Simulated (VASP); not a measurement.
**N: single point with PBE+D3(BJ)**

System: N.

```xyz
24
Lattice="8.5563 0.0000 0.0000 0.0000 8.5563 0.0000 0.0000 0.0000 8.5563" Properties=species:S:1:pos:R:3 pbc="T T T"
N     8.4222    6.5986    5.9753
N     8.3434    6.7102    4.8819
N     2.1552    3.8145    6.3193
N     1.1528    3.4702    6.0185
N     6.2994    3.7124    4.6259
N     6.0387    3.5271    3.5712
N     6.0834    0.3419    2.5186
N     5.7432    0.1261    1.4929
N     2.3548   -0.6654    8.0710
N     2.4739    0.3598    7.6844
N     7.2624    5.7675    1.3763
N     8.3203    5.6816    1.0801
N     3.9998    3.9898    0.6562
N     4.3351    2.9525    0.4958
N     0.7984    2.6135    1.9463
N     0.3867    1.9808    1.1433
N     2.6606    5.6983    3.1948
N     3.0364    6.5598    2.6206
N     2.4620    0.6211    4.3971
N     3.1813    1.3641    4.0176
N     6.9927    0.9522    6.8370
N     5.9311    1.0385    6.5551
N     4.9586    6.0477    6.7163
N     4.7149    6.5588    5.7711
```

| Quantity | Value |
| --- | --- |
| Program | VASP 6.6.1 |
| Task | single point |
| Functional | PBE |
| Dispersion | D3(BJ) |
| Potentials or basis | VASP PAW PBE potentials, release 64 (N) |
| Cutoff | 520 eV |
| k mesh | 1 × 1 × 1 |
| Occupations | fermi-dirac, width 0.02 eV |
| Spin | no spin polarisation |

```json
{
  "Pressure": "1.7 GPa",
  "Largest force": "1.803 eV/Å",
  "Dispersion energy per atom": "-0.045 eV"
}
```

Forces on the atoms (eV/Å):
```
N    0.124 -0.172  1.735
N   -0.124  0.179 -1.757
N    1.597  0.558  0.478
N   -1.610 -0.555 -0.472
N    0.404  0.298  1.629
N   -0.394 -0.293 -1.639
N    0.540  0.333  1.630
N   -0.540 -0.353 -1.613
N   -0.189 -1.603  0.601
N    0.181  1.604 -0.590
N   -1.701  0.133  0.470
N    1.707 -0.135 -0.494
N   -0.532  1.616  0.247
N    0.539 -1.624 -0.257
N    0.645  1.004  1.274
N   -0.662 -0.996 -1.261
N   -0.618 -1.412  0.936
N    0.609  1.399 -0.934
N   -1.156 -1.196  0.613
N    1.174  1.201 -0.613
N    1.720 -0.134  0.459
N   -1.721  0.147 -0.457
N    0.406 -0.816  1.520
N   -0.401  0.817 -1.504
```

Stress tensor (GPa, compression positive):
```
 1.52  0.35  0.37
 0.35  1.58 -0.19
 0.37 -0.19  2.07
```

Levels at points of the mesh, in eV from the Fermi level:
```csv
k point,band 57,band 58,band 59,band 60,band 61,band 62,band 63,band 64
"(0.00, 0.00, 0.00)",-0.63,-0.61,-0.57,-0.53,6.98,7.00,7.09,7.12
```

Wall time 97 s on 1 thread of Intel(R) Xeon(R) Platinum 8488C (Sapphire Rapids), on a shared host, peak memory 0.49 GiB.

Caveat: the k points lie up to 0.73 Å⁻¹ apart; the standard files for N, O and F lose accuracy on very short bonds.
